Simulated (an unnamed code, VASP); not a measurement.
# One calculation of TaBe, two programs

```
Ta Be
1.0
     0.00000    3.06458    3.06458
     3.06458    0.00000    3.06458
     3.06458    3.06458    0.00000
Ta Be
2 2
Cartesian
  3.0646 3.0646 3.0646
  4.5969 4.5969 4.5969
  0.0000 0.0000 0.0000
  1.5323 1.5323 1.5323
```

Alike in both runs: functional PBE; k mesh 6 × 6 × 6; occupations gaussian, width 0.1 eV; no spin polarisation.

The unnamed code relaxed the structure, and its values are those at the end. VASP's run is a single point on that final structure, the one shown.

```csv
,VASP,unnamed code
version,VASP 6.6.1,unnamed code
potentials or method,"VASP PAW PBE potentials, release 64 (Ta_pv, Be)","scalar-relativistic, plane waves, PAW"
plane-wave cutoff (eV),520,420
valence electrons in the cell,26,30
```

|  | VASP | unnamed code | unnamed code less VASP |
| --- | --- | --- | --- |
| gap on the k mesh at the Fermi level (eV) | none | none | - |
| pressure (GPa) | 0.2 | 0.1 | -0.15 |

A gap of «none» marks a metal or a gap that the smearing closes. VASP's potentials hold 26 valence electrons a cell and the unnamed code's 30, so a difference there can come from the potentials and not from the codes.

Spin-orbit coupling is off throughout.

How long it took:

|  | unnamed code | VASP |
| --- | --- | --- |
| wall time | 5.4 s | not given |
| run on | 1 thread | 1 core |
| processor | Arm Neoverse V2 | virtual AMD Turin |
| launch command | `dft run input.yaml --threads 1 --pin off --max-ram 2560MiB --backend cpu --events-out ev --progress --plain --runs-dir out` | `mpirun -np 1 vasp_std > vasp.out` |

Each time is that of a single run on a host shared with other jobs, which can slow it. The unnamed code's time covers its whole relaxation, of 5 steps. The unnamed code was a development build. These times show the scale of the cost.
